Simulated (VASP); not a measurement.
# Al12HCl in VASP: notebook

Runs on Al12HCl. Level: PBEsol. Tasks: single point.

Program: VASP 6.6.1. These are calculated values, not measurements. Logs are shortened: lines on timing, memory, paths and dates and some standing lists are left out, and cuts for length are marked.

### 1 The cell of the first run

The cell holds a slab with vacuum, 14 atoms: a = 5.728 Å, b = 5.728 Å, c = 17.677 Å, α = 90.00°, β = 90.00°, γ = 60.00°.

### 2 Single point, PBEsol

INCAR reads:

```
SYSTEM = Al12HCl
PREC = Accurate
ENCUT = 400
EDIFF = 1E-6
ISMEAR = 0
SIGMA = 0.15
LREAL = .False.
LASPH = .True.
NELM = 120
ALGO = Normal
ISIF = 2
LWAVE = .False.
LCHARG = .False.
GGA = PS
NBANDS = 35
GGA_COMPAT = .False.
NELMDL = -8
```

KPOINTS reads:

```
Automatic mesh
0
Gamma
  3 3 1
  0 0 0
```

POSCAR reads:

```
Al12HCl
1.0
    5.7275650000      0.0000000000      0.0000000000
    2.8637820000      4.9602170000      0.0000000000
    0.0000000000      0.0000000000     17.6765370000
Al Cl H
12 1 1
Direct
    0.1666666208      0.1666667003      0.0565721668
    0.6666667081      0.1666667003      0.0565721668
    0.1666666712      0.6666665995      0.0565721668
    0.6666667585      0.6666665995      0.0565721668
   -0.1652926748      0.3326253670      0.1895425558
    0.3326803731      0.3326253670      0.1895436872
   -0.1666698378      0.8333526537      0.1876950785
    0.3344886321      0.8310376340      0.1891445140
    0.0024119649     -0.0013948987      0.3201332931
    0.4989948537     -0.0013969147      0.3201329536
   -0.0114451339      0.5228944621      0.3287502524
    0.5015977142      0.4968260461      0.3200601453
    0.0576692417      0.3847051450      0.4707851430
    0.1606899402      0.1787859281      0.4084787648
```

Potentials or basis: VASP PAW PBE potentials, release 64 (Al, Cl, H).

On the command line:

```bash
$ cat potpaw_PBE.64/Al/POTCAR potpaw_PBE.64/Cl/POTCAR potpaw_PBE.64/H/POTCAR > POTCAR
$ mpirun -np 1 vasp_std > vasp.out
```

OUTCAR:

```text
SYSTEM = Al12HCl
   PREC = Accurate
   ENCUT = 400
   EDIFF = 1E-6
   ISMEAR = 0
   LREAL = .False.
   LASPH = .True.
   NELM = 120
   ISIF = 2
   GGA = PS
   NELMDL = -8

 ion  position               nearest neighbor table
   1  0.167  0.167  0.057-   2 2.86   4 2.86   3 2.86   3 2.86   2 2.86   4 2.86   5 2.87   6 2.87
                             8 2.87
   2  0.667  0.167  0.057-   7 2.85   1 2.86   4 2.86   3 2.86   3 2.86   4 2.86   1 2.86   6 2.88
                             5 2.88
   3  0.167  0.667  0.057-   7 2.85   4 2.86   1 2.86   2 2.86   2 2.86   1 2.86   4 2.86   8 2.86
                             6 2.88
   4  0.667  0.667  0.057-   7 2.85   3 2.86   1 2.86   2 2.86   2 2.86   3 2.86   1 2.86   8 2.86
                             5 2.88
   5  0.835  0.333  0.190-  12 2.84   9 2.84   6 2.85   8 2.86   7 2.86   7 2.86   8 2.87   1 2.87
                             6 2.88   2 2.88   4 2.88  11 3.00
   6  0.333  0.333  0.190-  12 2.84  10 2.84   5 2.85   8 2.86   7 2.86   7 2.86   8 2.87   1 2.87
                             5 2.88   2 2.88   3 2.88  11 3.00
   7  0.833  0.833  0.188-   2 2.85   3 2.85   4 2.85   5 2.86   6 2.86   8 2.86   8 2.86   5 2.86
                             6 2.86  10 2.87   9 2.87  11 2.93
   8  0.334  0.831  0.189-  10 2.84   9 2.84  12 2.85   5 2.86   6 2.86   7 2.86   7 2.86   4 2.86
                             3 2.86   6 2.87   5 2.87   1 2.87
   9  0.002  0.999  0.320-  11 2.77   5 2.84   8 2.84  10 2.84  12 2.86  12 2.87   7 2.87  10 2.88
                            11 2.97
  10  0.499  0.999  0.320-  11 2.77   6 2.84   8 2.84   9 2.84  12 2.86  12 2.87   7 2.87   9 2.88
                            11 2.97
  11  0.989  0.523  0.329-  13 2.60  10 2.77   9 2.77  12 2.87  12 2.87   7 2.93   9 2.97  10 2.97
                             5 3.00   6 3.00
  12  0.502  0.497  0.320-   5 2.84   6 2.84   8 2.85   9 2.86  10 2.86  10 2.87   9 2.87  11 2.87
                            11 2.87
  13  0.058  0.385  0.471-  14 1.50  11 2.60
  14  0.161  0.179  0.408-  13 1.50

  LATTYP: Found a hexagonal cell.
 ALAT       =     5.7275649303
 C/A-ratio  =     3.0862220185

  Lattice vectors:

 A1 = (  -2.8637820000,  -4.9602170000,   0.0000000000)
 A2 = (   5.7275650000,   0.0000000000,   0.0000000000)
 A3 = (   0.0000000000,   0.0000000000,  17.6765370000)

Analysis of symmetry for initial positions (statically):
=====================================================================
 Subroutine PRICEL returns:
 Original cell was already a primitive cell.

 Routine SETGRP: Setting up the symmetry group for a
 hexagonal supercell.

 Subroutine GETGRP returns: Found  1 space group operations
 (whereof  1 operations were pure point group operations)
 out of a pool of 24 trial point group operations.

The static configuration has the point symmetry C_1 .

[... 137 lines left out ...]
  volume/ion in A,a.u.               =      35.87       242.07
  Fermi-wavevector in a.u.,A,eV,Ry     =   0.727115  1.374048  7.193348  0.528696
  Thomas-Fermi vector in A             =   1.818258
   LORBIT       =      0    0 simple, 1 ext, 2 COOP (PROOUT), +10 PAW based schemes
   GGA     = PS    functional components
   LHFCALC =     F    Hartree Fock is set to
   AEXX    =    0.0000 exact exchange contribution
   IVDW    =     0    specifies the selected vdW correction
   LEPSILON=     F    determine dielectric tensor
   LRPA    =     F    only Hartree local field effects (RPA)
 non-spin polarized calculation
 Gauss-broadening in eV      SIGMA  =   0.15
  energy-cutoff  :      400.00
  volume of cell :      502.19
 maximum number of plane-waves:      9165
 NGX is ok and might be reduce to    40

 number of electron      44.0000003 magnetization

 Free energy of the ion-electron system (eV)
  ---------------------------------------------------
  ext. energy  EPLUGINS =         0.00000000
  ---------------------------------------------------
  free energy    TOTEN  =       -52.04580689 eV

  energy without entropy =      -51.93609316  energy(sigma->0) =      -51.99095003

 E-fermi :   0.7496     XC(G=0):  -5.5449

 val. band max:        0.7012587259   @ k =   0.0000   0.0000   0.0000
 cond. band min:       0.7980240439   @ k =   0.0000   0.0000   0.0000
 fundamental gap:      0.0967653180
 Fermi energy:         0.7496057391

 k-point     1 :       0.0000    0.0000    0.0000
  band No.  band energies     occupation
      1     -15.5265      2.00000
      2      -9.5292      2.00000
      3      -7.9407      2.00000
      4      -6.4794      2.00000
      5      -4.9551      2.00000
      6      -3.8555      2.00000
[... 174 lines left out ...]
     33       4.3388      0.00000
     34       4.4014      0.00000
 [bands above 34 left out]

------------------------ aborting loop because EDIFF is reached ----------------------------------------

  FORCE on cell =-STRESS in cart. coord.  units (eV):
  Direction    XX          YY          ZZ          XY          YZ          ZX
  --------------------------------------------------------------------------------------
  -------------------------------------------------------------------------------------
  Total       -7.5410300     -6.4145309     -0.0232800      0.0000073     -0.0133400     -0.0001831
  in kB      -24.0587669    -20.4648042     -0.0742719      0.0000233     -0.0425597     -0.0005842
  external PRESSURE =     -14.8659477 kB  Pullay stress =       0.0000000 kB

 VOLUME and BASIS-vectors are now :
 -----------------------------------------------------------------------------
  energy-cutoff  :      400.00
  volume of cell :      502.19
      direct lattice vectors                 reciprocal lattice vectors
     5.727565000  0.000000000  0.000000000     0.174594265 -0.100802024  0.000000000
     2.863782000  4.960217000  0.000000000     0.000000000  0.201604083  0.000000000
     0.000000000  0.000000000 17.676537000     0.000000000  0.000000000  0.056572167

 POSITION                                       TOTAL-FORCE (eV/Angst)
 -----------------------------------------------------------------------------------
      1.43189      0.82670      1.00000         0.000023     -0.031916      0.040676
      4.29567      0.82670      1.00000        -0.000009     -0.045724      0.013317
      2.86378      3.30681      1.00000        -0.046528      0.038767     -0.034917
      5.72757      3.30681      1.00000         0.046562      0.038792     -0.034965
      5.73341      1.64989      3.35046         0.000584      0.000005     -0.000308
      2.85801      1.64989      3.35048        -0.000591      0.000013     -0.000305
      7.15949      4.13361      3.31780         0.000003     -0.000246      0.000182
      4.29572      4.12213      3.34342        -0.000016     -0.000017     -0.000514
      2.87360      4.95330      5.65885         0.000167      0.001030      0.001411
      5.71781      4.95329      5.65884        -0.000149      0.001052      0.001400
      7.15947      2.59367      5.81117         0.000030     -0.004694      0.003940
      4.29573      2.46436      5.65756        -0.000037     -0.000580      0.003012
      1.43202      1.90822      8.32185         0.000044     -0.019948     -0.018108
      1.43237      0.88682      7.22049        -0.000081      0.023465      0.025179
 -----------------------------------------------------------------------------------
    total drift:                               -0.000001      0.000214      0.000115

  FREE ENERGIE OF THE ION-ELECTRON SYSTEM (eV)
  ---------------------------------------------------
  free  energy   TOTEN  =       -52.0458068875 eV

  energy  without entropy=      -51.9360931643  energy(sigma->0) =      -51.99095003
```

Wall time 3.6 min (1 thread of Intel Xeon 8481C, shared host); peak memory 0.47 GiB.

What came out:

| Property | Result |
| --- | --- |
| Free energy | -52.0458 eV |
| Largest force | 0.070 eV/Å |
| Band gap on the k mesh | zero (bands 22 and 23 overlap by 0.03 eV) |

Forces in eV/Å, atoms in the order of the input:
```
Al   0.000 -0.032  0.041
Al   0.000 -0.046  0.013
Al  -0.047  0.039 -0.035
Al   0.047  0.039 -0.035
Al   0.001  0.000  0.000
Al  -0.001  0.000  0.000
Al   0.000  0.000  0.000
Al   0.000  0.000 -0.001
Al   0.000  0.001  0.001
Al   0.000  0.001  0.001
Al   0.000 -0.005  0.004
Al   0.000 -0.001  0.003
Cl   0.000 -0.020 -0.018
H    0.000  0.023  0.025
```

Caveat: the k points lie up to 0.42 Å⁻¹ apart; there is no dipole correction, which matters where the two faces differ; the PAW data sets were made with another functional, which shifts forces and pressure a little.

### 3 Single point, PBEsol

INCAR is that of step 2.

KPOINTS reads:

```
Automatic mesh
0
Gamma
  1 1 1
  0 0 0
```

POSCAR reads:

```
Al12HCl
1.0
    5.7275650000      0.0000000000      0.0000000000
    2.8637820000      4.9602170000      0.0000000000
    0.0000000000      0.0000000000     17.6765370000
Al Cl H
12 1 1
Direct
    0.1666666208      0.1666667003      0.0565721668
    0.6666667081      0.1666667003      0.0565721668
    0.1666666712      0.6666665995      0.0565721668
    0.6666667585      0.6666665995      0.0565721668
   -0.1679474559      0.3409812514      0.1834795469
    0.3335039182      0.3335039576      0.1910747563
   -0.1638379841      0.8361620066      0.1818056331
    0.3409812764      0.8320527106      0.1834795469
   -0.0056103248     -0.0056102384      0.3077329004
    0.4894012719     -0.0015523514      0.3171052113
   -0.0015521883      0.4894011693      0.3171052113
    0.5059034240      0.5059034716      0.3111911004
    0.2421045995      0.2421047305      0.4301812057
    0.8334611015     -0.1665390849      0.3624406749
```

Potentials or basis: VASP PAW PBE potentials, release 64 (Al, Cl, H).

On the command line:

```bash
$ cat potpaw_PBE.64/Al/POTCAR potpaw_PBE.64/Cl/POTCAR potpaw_PBE.64/H/POTCAR > POTCAR
$ mpirun -np 1 vasp_gam > vasp.out
```

OUTCAR:

```text
SYSTEM = Al12HCl
   PREC = Accurate
   ENCUT = 400
   EDIFF = 1E-6
   ISMEAR = 0
   LREAL = .False.
   LASPH = .True.
   NELM = 120
   ISIF = 2
   GGA = PS
   NELMDL = -8

 ion  position               nearest neighbor table
   1  0.167  0.167  0.057-   8 2.79   5 2.79   2 2.86   4 2.86   3 2.86   3 2.86   2 2.86   4 2.86
                             6 2.90
   2  0.667  0.167  0.057-   7 2.75   5 2.81   1 2.86   4 2.86   3 2.86   3 2.86   4 2.86   1 2.86
                             6 2.90
   3  0.167  0.667  0.057-   7 2.75   8 2.81   4 2.86   1 2.86   2 2.86   2 2.86   1 2.86   4 2.86
                             6 2.90
   4  0.667  0.667  0.057-   5 2.76   8 2.76   7 2.78   3 2.86   1 2.86   2 2.86   2 2.86   3 2.86
                             1 2.86
   5  0.832  0.341  0.183-   4 2.76  12 2.78   9 2.79   1 2.79   2 2.81   8 2.81  11 2.83   7 2.85
                             6 2.85   7 2.88   6 2.88   8 2.91
   6  0.334  0.334  0.191-  12 2.73  11 2.78  10 2.78   8 2.85   5 2.85   7 2.87   7 2.87   5 2.88
                             8 2.88   3 2.90   2 2.90   1 2.90
   7  0.836  0.836  0.182-   9 2.72   3 2.75   2 2.75   4 2.78   8 2.85   5 2.85   6 2.87   6 2.87
                             5 2.88   8 2.88  10 2.95  11 2.95
   8  0.341  0.832  0.183-   4 2.76  12 2.78   9 2.79   1 2.79   3 2.81   5 2.81  10 2.83   7 2.85
                             6 2.85   7 2.88   6 2.88   5 2.91
   9  0.994  0.994  0.308-  14 1.87   7 2.72   5 2.79   8 2.79  11 2.85  10 2.85  12 2.87  12 2.87
                            10 2.89  11 2.89
  10  0.489  0.998  0.317-  14 1.89  13 2.44  12 2.78   6 2.78  11 2.81   8 2.83   9 2.85   9 2.89
                            11 2.92   7 2.95  12 2.96
  11  0.998  0.489  0.317-  14 1.89  13 2.44  12 2.78   6 2.78  10 2.81   5 2.83   9 2.85   9 2.89
                            10 2.92   7 2.95  12 2.96
  12  0.506  0.506  0.311-   6 2.73  10 2.78  11 2.78   5 2.78   8 2.78   9 2.87   9 2.87  11 2.96
                            10 2.96
  13  0.242  0.242  0.430-  11 2.44  10 2.44
  14  0.833  0.833  0.362-   9 1.87  11 1.89  10 1.89

  LATTYP: Found a hexagonal cell.
 ALAT       =     5.7275649303
 C/A-ratio  =     3.0862220185

  Lattice vectors:

 A1 = (  -2.8637820000,  -4.9602170000,   0.0000000000)
[... 169 lines left out ...]

 Free energy of the ion-electron system (eV)
  ---------------------------------------------------
  ext. energy  EPLUGINS =         0.00000000
  ---------------------------------------------------
  free energy    TOTEN  =       -58.62441470 eV

  energy without entropy =      -58.46299444  energy(sigma->0) =      -58.54370457

 E-fermi :   0.9795     XC(G=0):  -5.3925

 val. band max:        0.9259858170   @ k =   0.0000   0.0000   0.0000
 cond. band min:       1.0438837214   @ k =   0.0000   0.0000   0.0000
 fundamental gap:      0.1178979045
 Fermi energy:         0.9795336770

 k-point     1 :       0.0000    0.0000    0.0000
  band No.  band energies     occupation
      1     -15.7342      2.00000
      2      -9.2107      2.00000
      3      -7.7219      2.00000
      4      -5.5742      2.00000
      5      -5.0223      2.00000
      6      -4.5851      2.00000
[... 26 lines left out ...]
     33       4.2785      0.00000
     34       4.5917      0.00000
 [bands above 34 left out]

------------------------ aborting loop because EDIFF is reached ----------------------------------------

  FORCE on cell =-STRESS in cart. coord.  units (eV):
  Direction    XX          YY          ZZ          XY          YZ          ZX
  --------------------------------------------------------------------------------------
  -------------------------------------------------------------------------------------
  Total        6.9329078      4.7099584    -22.7084959      1.9251309      0.0410884      0.0711672
  in kB       22.1186244     15.0265668    -72.4487775      6.1419030      0.1310877      0.2270506
  external PRESSURE =     -11.7678621 kB  Pullay stress =       0.0000000 kB

 VOLUME and BASIS-vectors are now :
 -----------------------------------------------------------------------------
  energy-cutoff  :      400.00
  volume of cell :      502.19
      direct lattice vectors                 reciprocal lattice vectors
     5.727565000  0.000000000  0.000000000     0.174594265 -0.100802024  0.000000000
     2.863782000  4.960217000  0.000000000     0.000000000  0.201604083  0.000000000
     0.000000000  0.000000000 17.676537000     0.000000000  0.000000000  0.056572167

 POSITION                                       TOTAL-FORCE (eV/Angst)
 -----------------------------------------------------------------------------------
      1.43189      0.82670      1.00000        -0.157590     -0.090985      1.187482
      4.29567      0.82670      1.00000         0.144088     -0.547813      1.030430
      2.86378      3.30681      1.00000        -0.402376      0.398690      1.030430
      5.72757      3.30681      1.00000         0.437062      0.252338      0.760843
      5.74213      1.69134      3.24328        -0.406678      0.209871      0.156697
      2.86525      1.65425      3.37754         0.499789      0.288553      0.105043
      7.18376      4.14754      3.21369        -0.089963     -0.051940      0.205246
      4.33581      4.12716      3.24328        -0.021585     -0.457129      0.156697
      8.54315      4.93239      5.43965        -0.544489     -0.314361     -0.757052
      5.66241      4.95252      5.60532         0.693157     -0.862170     -0.774901
      7.12021      2.42754      5.60532        -0.400083      1.031376     -0.774901
      4.34639      2.50939      5.50078         0.289055      0.166886     -0.884663
      2.08000      1.20089      7.60411         0.022289      0.012869     -1.460979
      7.16055      4.13415      6.40670        -0.062676     -0.036186      0.019627
 -----------------------------------------------------------------------------------
    total drift:                                0.000401     -0.000221     -0.000389

  FREE ENERGIE OF THE ION-ELECTRON SYSTEM (eV)
  ---------------------------------------------------
  free  energy   TOTEN  =       -58.6244146975 eV

  energy  without entropy=      -58.4629944446  energy(sigma->0) =      -58.54370457
```

OSZICAR:

```text
N       E                     dE             d eps       ncg     rms          rms(c)
DAV:   1     0.157316264564E+03    0.15732E+03   -0.14249E+04    70   0.780E+02
DAV:   2    -0.462371557386E+02   -0.20355E+03   -0.19550E+03   108   0.155E+02
DAV:   3    -0.622102170239E+02   -0.15973E+02   -0.15440E+02    84   0.410E+01
[... 19 lines left out ...]
DAV:  23    -0.586243964893E+02   -0.30673E-04   -0.91424E-07    65   0.316E-03    0.174E-03
DAV:  24    -0.586244094045E+02   -0.12915E-04   -0.43323E-07    54   0.213E-03    0.894E-04
DAV:  25    -0.586244126218E+02   -0.32173E-05   -0.10233E-07    57   0.112E-03    0.451E-04
DAV:  26    -0.586244145249E+02   -0.19030E-05   -0.28901E-07    46   0.140E-03    0.473E-04
DAV:  27    -0.586244146975E+02   -0.17260E-06   -0.26471E-08    57   0.559E-04
   1 F= -.58624415E+02 E0= -.58543705E+02  d E =-.161420E+00
```

Wall time 60 s (1 thread of Intel Xeon 8481C, shared host); peak memory 0.44 GiB.

What came out:

| Item | Value |
| --- | --- |
| Free energy | -58.6244 eV |
| Largest force | 1.461 eV/Å |

Forces on the atoms (eV/Å):
```
Al  -0.158 -0.091  1.187
Al   0.144 -0.548  1.030
Al  -0.402  0.399  1.030
Al   0.437  0.252  0.761
Al  -0.407  0.210  0.157
Al   0.500  0.289  0.105
Al  -0.090 -0.052  0.205
Al  -0.022 -0.457  0.157
Al  -0.544 -0.314 -0.757
Al   0.693 -0.862 -0.775
Al  -0.400  1.031 -0.775
Al   0.289  0.167 -0.885
Cl   0.022  0.013 -1.461
H   -0.063 -0.036  0.020
```

Caveat: the k points lie up to 1.27 Å⁻¹ apart, too coarse for converged energies, forces and pressures; there is no dipole correction, which matters where the two faces differ; the PAW data sets were made with another functional, which shifts forces and pressure a little.

The gap in the log of VASP goes by the Fermi energy; the results here count the filled bands.